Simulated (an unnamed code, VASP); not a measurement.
**Two plane-wave programs on CaO**

```
CELL_PARAMETERS angstrom
3.99198 0.06986 0.00000
-1.93549 3.42222 0.00000
0.00000 0.00000 4.78484
ATOMIC_POSITIONS crystal
Ca 0.33333 0.66667 0.75000
Ca 0.66667 0.33333 0.25000
O 0.33333 0.66667 0.25000
O 0.66667 0.33333 0.75000
```

Change from the starting cell: strain +0.0350 x Voigt [0, 0, 0, 0, 0, 1], atoms carried along.

Alike in both runs: task single point; functional PBE; k mesh 9 × 9 × 6; occupations gaussian, width 0.05 eV; no spin polarisation.

|  | VASP | unnamed code |
| --- | --- | --- |
| version | VASP 6.6.1 | unnamed code |
| potentials or method | VASP PAW PBE potentials, release 64 (Ca_sv, O) | scalar-relativistic, plane waves, PAW |
| plane-wave cutoff (eV) | 520 | 420 |
| valence electrons in the cell | 32 | 32 |

```csv
,VASP,unnamed code,unnamed code less VASP
gap on the k mesh at the Fermi level (eV),3.17,3.18,+0.015
least direct gap on the mesh (eV),3.17,3.18,+0.015
pressure (GPa),1.6,1.1,-0.50
"traceless stress, the component that is largest in VASP (GPa)",-1.43,-1.40,+0.037
rms of the force components (eV/Å),0.117,0.111,-0.0060
```

Atom by atom the forces differ by 0.006 eV/Å (rms over components). With one functional, cell and mesh, what is left measures potentials, basis and numerics.
